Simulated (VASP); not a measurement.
# Zn2BF (P3m1) in VASP: a series of runs

Zn2BF is run at these levels: PBE; tasks: single point.

Everything below comes from runs of VASP 6.6.1. Logs are shortened: lines on timing, memory, paths and dates and some standing lists are left out, and cuts for length are marked.

## Step 1: The cell of the first run

The structure is trigonal, space group P3m1 (No. 156). Conventional cell: a = 3.709 Å, b = 3.709 Å, c = 4.917 Å, α = 90.00°, β = 90.00°, γ = 120.00°. Within 2.6 Å of Zn (site symmetry 3m) lie 1 F at 1.95 Å and 3 B at 2.25 Å and 3 Zn at 2.52 Å. Within 3.0 Å of Zn (site symmetry 3m) lie 3 B at 2.23 Å and 3 Zn at 2.52 Å and 3 F at 2.70 Å. Within 3.0 Å of B (site symmetry 3m) lie 6 Zn at 2.23 to 2.25 Å. Within 2.7 Å of F (site symmetry 3m) lie 4 Zn at 1.95 to 2.70 Å.

The cell was generated, and may not be a known phase.

## Step 2: Single point, PBE

Contents of INCAR:

```
  PREC = Accurate
  ENCUT = 600
  EDIFF = 1E-6
  ISMEAR = 0
  SIGMA = 0.15
  LREAL = False
  LASPH = True
  NELM = 120
  ALGO = Normal
  ISIF = 2
  LWAVE = False
  LCHARG = False
  GGA = PE
  NBANDS = 25
  GGA_COMPAT = False
```

Contents of KPOINTS:

```
regular mesh
0
Gamma
  5 5 3
```

Contents of POSCAR:

```
Zn2BF
1.0
    3.7094293442      0.0000000000      0.0000000000
   -1.8547146721      3.2124600456      0.0000000000
    0.0000000000      0.0000000000      4.9169403111
Zn B F
2 1 1
Direct
    0.0000000000      0.0000000000      0.4609669134
    0.3333333333      0.6666666667      0.1899597091
    0.6666666667      0.3333333333      0.3191714259
    0.0000000000      0.0000000000      0.8567657716
```

Potentials or basis: VASP PAW PBE potentials, release 64 (Zn, B, F).

Launch:

```sh
> cat potpaw_PBE.64/Zn/POTCAR potpaw_PBE.64/B/POTCAR potpaw_PBE.64/F/POTCAR > POTCAR
> mpirun -np 1 vasp_std > vasp.out
```

OUTCAR:

```text
PREC = Accurate
   ENCUT = 600
   EDIFF = 1E-6
   ISMEAR = 0
   LREAL = False
   LASPH = True
   NELM = 120
   ISIF = 2
   GGA = PE

 ion  position               nearest neighbor table
   1  0.000  0.000  0.461-   4 1.95   3 2.25   3 2.25   3 2.25   2 2.52   2 2.52   2 2.52
   2  0.333  0.667  0.190-   3 2.23   3 2.23   3 2.23   1 2.52   1 2.52   1 2.52
   3  0.667  0.333  0.319-   2 2.23   2 2.23   2 2.23   1 2.25   1 2.25   1 2.25
   4  0.000  0.000  0.857-   1 1.95

  LATTYP: Found a hexagonal cell.
 ALAT       =     3.7094293442
 C/A-ratio  =     1.3255247249

  Lattice vectors:

 A1 = (   3.7094293442,   0.0000000000,   0.0000000000)
 A2 = (  -1.8547146721,   3.2124600456,   0.0000000000)
 A3 = (   0.0000000000,   0.0000000000,   4.9169403111)

Analysis of symmetry for initial positions (statically):
=====================================================================
 Subroutine PRICEL returns:
 Original cell was already a primitive cell.

 Routine SETGRP: Setting up the symmetry group for a
 hexagonal supercell.

 Subroutine GETGRP returns: Found  6 space group operations
 (whereof  6 operations were pure point group operations)
 out of a pool of 24 trial point group operations.

The static configuration has the point symmetry C_3v.

Analysis of symmetry for dynamics (positions and initial velocities):
=====================================================================
 Subroutine PRICEL returns:
 Original cell was already a primitive cell.

 Routine SETGRP: Setting up the symmetry group for a
 hexagonal supercell.

 Subroutine GETGRP returns: Found  6 space group operations
 (whereof  6 operations were pure point group operations)
 out of a pool of 24 trial point group operations.

The dynamic configuration has the point symmetry C_3v.

 Subroutine INISYM returns: Found  6 space group operations
 (whereof  6 operations are pure point group operations),
 and found     1 'primitive' translations

----------------------------------------------------------------------------------------

                                     Primitive cell

  volume of cell :      58.5922

  direct lattice vectors                    reciprocal lattice vectors
     3.709429344  0.000000000  0.000000000     0.269583245  0.155643959  0.000000000
    -1.854714672  3.212460046  0.000000000     0.000000000  0.311287918  0.000000000
     0.000000000  0.000000000  4.916940311     0.000000000  0.000000000  0.203378511

  length of vectors
     3.709429344  3.709429344  4.916940311     0.311287918  0.311287918  0.203378511

  position of ions in fractional coordinates (direct lattice)
     0.000000000  0.000000000  0.460966913
     0.333333333  0.666666667  0.189959709
     0.666666667  0.333333333  0.319171426
     0.000000000  0.000000000  0.856765772

  ion indices of the primitive-cell ions
   primitive index   ion index
                 1           1
                 2           2
                 3           3
                 4           4

----------------------------------------------------------------------------------------

 KPOINTS: regular mesh

Automatic generation of k-mesh.
 Grid dimensions read from file:
 generate k-points for:    5    5    3

 Generating k-lattice:

  Cartesian coordinates                     Fractional coordinates (reciprocal lattice)
     0.053916649  0.031128792  0.000000000     0.200000000  0.000000000  0.000000000
     0.000000000  0.062257584  0.000000000     0.000000000  0.200000000  0.000000000
     0.000000000  0.000000000  0.067792837     0.000000000  0.000000000  0.333333333

  Length of vectors
     0.062257584  0.062257584  0.067792837

  Shift w.r.t. Gamma in fractional coordinates (k-lattice)
     0.000000000  0.000000000  0.000000000

 Subroutine IBZKPT returns following result:
 ===========================================

 Found     12 irreducible k-points:

 Following reciprocal coordinates:
            Coordinates               Weight
  0.000000  0.000000  0.000000      1.000000
  0.200000  0.000000  0.000000      6.000000
  0.400000 -0.000000  0.000000      6.000000
  0.200000  0.200000  0.000000      6.000000
  0.400000  0.200000  0.000000      6.000000
  0.000000  0.000000  0.333333      2.000000
  0.200000  0.000000  0.333333      6.000000
  0.000000  0.200000  0.333333      6.000000
  0.400000 -0.000000  0.333333      6.000000
  0.000000  0.400000  0.333333      6.000000
  0.200000  0.200000  0.333333     12.000000
  0.400000  0.200000  0.333333     12.000000
   k-points           NKPTS =     12   k-points in BZ     NKDIM =     12   number of bands    NBANDS=     25
   number of dos      NEDOS =    301   number of ions     NIONS =      4
   total plane-waves  NPLWV =  36000
   dimension x,y,z NGX =    30 NGY =   30 NGZ =   40
   dimension x,y,z NGXF=    60 NGYF=   60 NGZF=   80
   ions per type =               2   1   1
   NGX,Y,Z   is equivalent  to a cutoff of  13.45, 13.45, 13.52 a.u.
   NGXF,Y,Z  is equivalent  to a cutoff of  26.89, 26.89, 27.05 a.u.
 SYSTEM =  unknown system
   PREC   = accura    normal or accurate (medium, high low for compatibility)
   ISTART =      0    job   : 0-new  1-cont  2-samecut
   ICHARG =      2    charge: 1-file 2-atom 10-const
   ISPIN  =      1    spin polarized calculation?
   LNONCOLLINEAR =      F non collinear calculations
   LSORBIT =      F    spin-orbit coupling
   LASPH  =      T    aspherical Exc in radial PAW
   ENCUT  =  600.0 eV  44.10 Ry    6.64 a.u.   7.41  7.41  9.82*2*pi/ulx,y,z
   NELM   =    120;   NELMIN=  2; NELMDL= -5     # of ELM steps
   EDIFF  = 0.1E-05   stopping-criterion for ELM
   LREAL  =      F    real-space projection
   EDIFFG = 0.1E-04   stopping-criterion for IOM
   NSW    =      0    number of steps for IOM
   IBRION =     -1    ionic relax: 0-MD 1-quasi-New 2-CG
   NFREE  =      0    steps in history (QN), initial steepest desc. (CG)
   ISIF   =      2    stress and relaxation
   ISYM   =      2    0-nonsym 1-usesym 2-fastsym
   POTIM  = 0.5000    time-step for ionic-motion
   TEBEG  =    0.0;   TEEND  =   0.0 temperature during run
   PSTRESS=    0.0 pullay stress
   NELECT =      34.0000    total number of electrons
   NUPDOWN=      -1.0000    fix difference up-down
   EMIN   =  10.00;   EMAX   =-10.00  energy-range for DOS
   EFERMI =   0.00;   METHOD = LEGACY
   ISMEAR =     0;   SIGMA  =   0.15  broadening in eV -4-tet -1-fermi 0-gaus
   EFERMI_NEDOS =   21; number of points for ismear=-14 and -15
   IALGO  =     38    algorithm
   IMIX   =      4    mixing-type and parameters
     AMIX     =   0.40;   BMIX     =  1.00
     AMIX_MAG =   1.60;   BMIX_MAG =  1.00
  volume/ion in A,a.u.               =      14.65        98.85
  Fermi-wavevector in a.u.,A,eV,Ry     =   1.365488  2.580398 25.368844  1.864557
  Thomas-Fermi vector in A             =   2.491712
   LORBIT       =      0    0 simple, 1 ext, 2 COOP (PROOUT), +10 PAW based schemes
   GGA     = PE    functional components
   LHFCALC =     F    Hartree Fock is set to
   AEXX    =    0.0000 exact exchange contribution
   IVDW    =     0    specifies the selected vdW correction
   LEPSILON=     F    determine dielectric tensor
   LRPA    =     F    only Hartree local field effects (RPA)
 non-spin polarized calculation
 Gauss-broadening in eV      SIGMA  =   0.15
  energy-cutoff  :      600.00
  volume of cell :       58.59
 maximum number of plane-waves:      1969
 NGX is ok and might be reduce to    30
   NGX = 15   NGY = 15   NGZ = 19

 number of electron      33.9999988 magnetization

 Free energy of the ion-electron system (eV)
  ---------------------------------------------------
  ext. energy  EPLUGINS =         0.00000000
  ---------------------------------------------------
  free energy    TOTEN  =       -11.22899778 eV

  energy without entropy =      -11.20917807  energy(sigma->0) =      -11.21908793

 E-fermi :   1.2272     XC(G=0):  -9.8787

 val. band max:        1.1831351313   @ k =   0.2000   0.2000   0.3333
 cond. band min:       1.3191813333   @ k =   0.2000   0.0000   0.0000
 fundamental gap:      0.1360462020
 Fermi energy:         1.2271605963

 k-point     1 :       0.0000    0.0000    0.0000
  band No.  band energies     occupation
      1     -21.5379      2.00000
      2      -8.6590      2.00000
      3      -6.3985      2.00000
      4      -6.3985      2.00000
      5      -6.2075      2.00000
      6      -6.2075      2.00000
[... 17 lines left out ...]
     24      11.1584      0.00000
     25      14.5967      0.00000

 k-point     2 :       0.2000    0.0000    0.0000
  band No.  band energies     occupation
      1     -21.5222      2.00000
      2      -8.2487      2.00000
      3      -6.3994      2.00000
      4      -6.2758      2.00000
      5      -6.1954      2.00000
      6      -6.1767      2.00000
[... 17 lines left out ...]
     24      12.1850      0.00000
     25      12.8540      0.00000

 k-point     3 :       0.4000   -0.0000    0.0000
  band No.  band energies     occupation
      1     -21.4966      2.00000
      2      -7.4346      2.00000
      3      -6.3711      2.00000
      4      -6.1644      2.00000
      5      -6.0117      2.00000
      6      -5.9755      2.00000
[... 17 lines left out ...]
     24      11.6243      0.00000
     25      12.5578      0.00000

 k-point     4 :       0.2000    0.2000    0.0000
  band No.  band energies     occupation
      1     -21.5015      2.00000
      2      -7.6119      2.00000
      3      -6.2969      2.00000
      4      -6.2233      2.00000
      5      -6.1358      2.00000
      6      -6.0467      2.00000
[... 17 lines left out ...]
     24      11.1507      0.00000
     25      12.7838      0.00000

 k-point     5 :       0.4000    0.2000    0.0000
  band No.  band energies     occupation
      1     -21.4888      2.00000
      2      -7.1996      2.00000
      3      -6.2171      2.00000
      4      -6.1603      2.00000
      5      -6.0493      2.00000
      6      -5.9036      2.00000
[... 17 lines left out ...]
     24      11.4229      0.00000
     25      12.3837      0.00000

 k-point     6 :       0.0000    0.0000    0.3333
  band No.  band energies     occupation
      1     -21.5296      2.00000
      2      -8.7980      2.00000
      3      -6.4205      2.00000
      4      -6.4205      2.00000
      5      -6.2844      2.00000
      6      -6.2118      2.00000
[... 17 lines left out ...]
     24      11.5066      0.00000
     25      13.6620      0.00000

 k-point     7 :       0.2000    0.0000    0.3333
  band No.  band energies     occupation
      1     -21.5144      2.00000
      2      -8.3573      2.00000
      3      -6.4751      2.00000
      4      -6.3011      2.00000
      5      -6.2514      2.00000
      6      -6.1700      2.00000
[... 17 lines left out ...]
     24      12.4672      0.00000
     25      12.5295      0.00000

 k-point     8 :       0.0000    0.2000    0.3333
  band No.  band energies     occupation
      1     -21.5144      2.00000
      2      -8.3534      2.00000
      3      -6.4830      2.00000
      4      -6.2860      2.00000
      5      -6.2341      2.00000
      6      -6.1882      2.00000
[... 17 lines left out ...]
     24      10.9722      0.00000
     25      12.6241      0.00000

 k-point     9 :       0.4000   -0.0000    0.3333
  band No.  band energies     occupation
      1     -21.4898      2.00000
      2      -7.4521      2.00000
      3      -6.4845      2.00000
      4      -6.1471      2.00000
      5      -6.1373      2.00000
      6      -5.9918      2.00000
[... 17 lines left out ...]
     24      11.7270      0.00000
     25      12.8019      0.00000

 k-point    10 :       0.0000    0.4000    0.3333
  band No.  band energies     occupation
      1     -21.4898      2.00000
      2      -7.4363      2.00000
      3      -6.4812      2.00000
      4      -6.1473      2.00000
      5      -6.0976      2.00000
      6      -5.9808      2.00000
[... 17 lines left out ...]
     24      11.4438      0.00000
     25      12.8497      0.00000

 k-point    11 :       0.2000    0.2000    0.3333
  band No.  band energies     occupation
      1     -21.4945      2.00000
      2      -7.6509      2.00000
      3      -6.4330      2.00000
      4      -6.2567      2.00000
      5      -6.1504      2.00000
      6      -6.0595      2.00000
[... 17 lines left out ...]
     24      11.6866      0.00000
     25      13.3249      0.00000

 k-point    12 :       0.4000    0.2000    0.3333
  band No.  band energies     occupation
      1     -21.4822      2.00000
      2      -7.1874      2.00000
      3      -6.3020      2.00000
      4      -6.1678      2.00000
      5      -6.1272      2.00000
      6      -6.0353      2.00000
[... 17 lines left out ...]
     24      12.0178      0.00000
     25      12.6729      0.00000

------------------------ aborting loop because EDIFF is reached ----------------------------------------

  FORCE on cell =-STRESS in cart. coord.  units (eV):
  Direction    XX          YY          ZZ          XY          YZ          ZX
  --------------------------------------------------------------------------------------
  -------------------------------------------------------------------------------------
  Total        0.0837046      0.0837046      0.2249693      0.0000000      0.0000000     -0.0000000
  in kB        2.2888637      2.2888637      6.1516844      0.0000000      0.0000000     -0.0000000
  external PRESSURE =       3.5764706 kB  Pullay stress =       0.0000000 kB

 VOLUME and BASIS-vectors are now :
 -----------------------------------------------------------------------------
  energy-cutoff  :      600.00
  volume of cell :       58.59
      direct lattice vectors                 reciprocal lattice vectors
     3.709429344  0.000000000  0.000000000     0.269583245  0.155643959  0.000000000
    -1.854714672  3.212460046  0.000000000     0.000000000  0.311287918  0.000000000
     0.000000000  0.000000000  4.916940311     0.000000000  0.000000000  0.203378511

 POSITION                                       TOTAL-FORCE (eV/Angst)
 -----------------------------------------------------------------------------------
      0.00000      0.00000      2.26655        -0.000000      0.000000     -0.016591
     -0.00000      2.14164      0.93402         0.000000      0.000000     -0.086496
      1.85471      1.07082      1.56935        -0.000000      0.000000      0.036303
      0.00000      0.00000      4.21267        -0.000000      0.000000      0.066784
 -----------------------------------------------------------------------------------
    total drift:                               -0.000000      0.000000     -0.000413

  FREE ENERGIE OF THE ION-ELECTRON SYSTEM (eV)
  ---------------------------------------------------
  free  energy   TOTEN  =       -11.2289977843 eV

  energy  without entropy=      -11.2091780738  energy(sigma->0) =      -11.21908793
```

Wall time 14 s (1 thread of AMD EPYC 9R45 (Zen 5), shared host); peak memory 0.15 GiB.

What came out:

- Free energy: -11.2290 eV
- Pressure: 0.4 GPa
- Largest force: 0.086 eV/Å
- Band gap on the k mesh: zero (bands 17 and 18 overlap by 1.66 eV)

Forces on the atoms (eV/Å):
```
Zn   0.000  0.000 -0.017
Zn   0.000  0.000 -0.086
B    0.000  0.000  0.036
F    0.000  0.000  0.067
```

Levels at points of the mesh, in eV from the Fermi level:
```csv
k point,band 14,band 15,band 16,band 17,band 18,band 19,band 20,band 21
"(0.00, 0.00, 0.00)",-3.71,-3.71,-0.05,1.61,1.61,3.42,5.00,5.82
```

Caveat: the k points lie up to 0.43 Å⁻¹ apart, too coarse for converged energies and pressures of a metal.

## Step 3: Single point, PBE

This run uses another cell than the first one, of 15.31 Å³/atom.

Contents of INCAR:

```
  ALGO = Normal
  EDIFF = 1E-6
  ENCUT = 600
  GGA = PE
  GGA_COMPAT = F
  ISIF = 2
  ISMEAR = 0
  LASPH = T
  LCHARG = T
  LELF = T
  LREAL = F
  LVHAR = T
  LWAVE = F
  NBANDS = 25
  NELM = 120
  PREC = Accurate
  SIGMA = 0.15
```

Contents of KPOINTS:

```
k-points
0
Gamma
  5 5 3
```

Contents of POSCAR:

```
Zn2BF
1.0
    3.2968714998      0.0000000000      0.0000000000
   -1.6484357499      2.8551744719      0.0000000000
    0.0000000000      0.0000000000      6.5051962995
Zn B F
2 1 1
Direct
    0.3333333333      0.6666666667      0.7360156260
    0.6666666667      0.3333333333      0.2985437195
    0.3333333333      0.6666666667      0.4247322694
    0.0000000000      0.0000000000      0.8987073250
```

Potentials or basis: VASP PAW PBE potentials, release 64 (Zn, B, F).

Launch:

```sh
> cat potpaw_PBE.64/Zn/POTCAR potpaw_PBE.64/B/POTCAR potpaw_PBE.64/F/POTCAR > POTCAR
> mpirun -np 1 vasp_std > vasp.out
```

Run time: 18 s. Hardware: 1 thread of AMD EPYC 9R45 (Zen 5), shared host; peak memory 0.16 GiB.

The run converged. Its results:

- Free energy: -11.4525 eV
- Pressure: 0.4 GPa
- Largest force: 0.070 eV/Å
- Band gap on the k mesh: zero (bands 17 and 18 overlap by 1.52 eV)

Forces on the atoms (eV/Å):
```
Zn   0.000  0.000 -0.028
Zn   0.000  0.000 -0.060
B    0.000  0.000  0.070
F    0.000  0.000  0.018
```

Stress tensor (GPa, compression positive):
```
0.29 0.00 0.00
0.00 0.29 0.00
0.00 0.00 0.50
```

Levels at points of the mesh, in eV from the Fermi level:
```tsv
k point	band 15	band 16	band 17	band 18	band 19	band 20
(0.00, 0.00, 0.00)	-4.94	-2.98	-0.83	3.11	3.11	5.42
```

Caveat: the k points lie up to 0.44 Å⁻¹ apart, too coarse for converged energies and pressures of a metal.

## Step 4: Single point, PBE

This run uses another cell than the first one, of 15.24 Å³/atom.

Contents of INCAR:

```
  PREC = Accurate
  ENCUT = 600
  EDIFF = 1E-6
  ISMEAR = 0
  SIGMA = 0.15
  LREAL = False
  LASPH = True
  NELM = 120
  ALGO = Normal
  ISIF = 2
  LWAVE = False
  LCHARG = True
  GGA = PE
  LELF = True
  LVHAR = True
  NBANDS = 25
  GGA_COMPAT = False
```

Contents of KPOINTS:

```
Automatic mesh
0
Gamma
  5 5 3
```

Contents of POSCAR:

```
Zn2BF
1.0
    3.3014254961     -0.0000000029      0.0000000000
   -1.6507127455      2.8591183498      0.0000000000
    0.0000000000      0.0000000000      6.4570960130
Zn B F
2 1 1
Direct
    0.3333333333      0.6666666667      0.1118483291
    0.6666666667      0.3333333333      0.5530588824
    0.6666666667      0.3333333333      0.2391463681
    0.0000000000      0.0000000000      0.7151464304
```

Launch:

```sh
> cat potpaw_PBE.64/Zn/POTCAR potpaw_PBE.64/B/POTCAR potpaw_PBE.64/F/POTCAR > POTCAR
> mpirun -np 1 vasp_std > vasp.out
```

It took 19 s on 1 thread of AMD EPYC 9R45 (Zen 5), shared host; peak memory 0.16 GiB.

The run converged. Its results:

```yaml
Free_energy: -11.4506 eV
Pressure: 0.4 GPa
Largest_force: 0.092 eV/Å
Band_gap_on_the_k_mesh: zero (bands 17 and 18 overlap by 1.51 eV)
```

Forces in eV/Å, atoms in the order of the input:
```
Zn   0.000  0.000 -0.029
Zn   0.000  0.000 -0.092
B    0.000  0.000  0.065
F    0.000  0.000  0.056
```

Stress tensor (GPa, compression positive):
```
0.23 0.00 0.00
0.00 0.23 0.00
0.00 0.00 0.67
```

Levels at points of the mesh, in eV from the Fermi level:
```tsv
k point	band 13	band 14	band 15	band 16	band 17	band 18	band 19	band 20	band 21	band 22
(0.00, 0.00, 0.00)	-6.34	-4.96	-4.96	-2.94	-0.86	3.10	3.10	5.51	8.29	9.45
```

Caveat: the k points lie up to 0.44 Å⁻¹ apart, too coarse for converged energies and pressures of a metal.

## Step 5: Overview

| cell | gap on the mesh (eV) | pressure (GPa) | largest force (eV/Å) |
| --- | --- | --- | --- |
| a = 3.709, b = 3.709, c = 4.917 Å, angles 90.0, 90.0, 120.0°, 4 atoms, atomic positions A | none | 0.4 | 0.09 |
| a = 3.297, b = 3.297, c = 6.505 Å, angles 90.0, 90.0, 120.0°, 4 atoms, atomic positions B | none | 0.4 | 0.07 |
| a = 3.301, b = 3.301, c = 6.457 Å, angles 90.0, 90.0, 120.0°, 4 atoms, atomic positions C | none | 0.4 | 0.09 |

Alike in all rows: task single point; level PBE; potentials or basis VASP PAW PBE potentials, release 64 (Zn, B, F); no spin polarisation; k mesh 5 × 5 × 3; cutoff (eV) 600; smearing gaussian 0.15 eV.

Caveats: all runs use coarse meshes.

Absolute energies hang on the potentials; compare differences alone.

The gap in the log of VASP goes by the Fermi energy; the results here count the filled bands.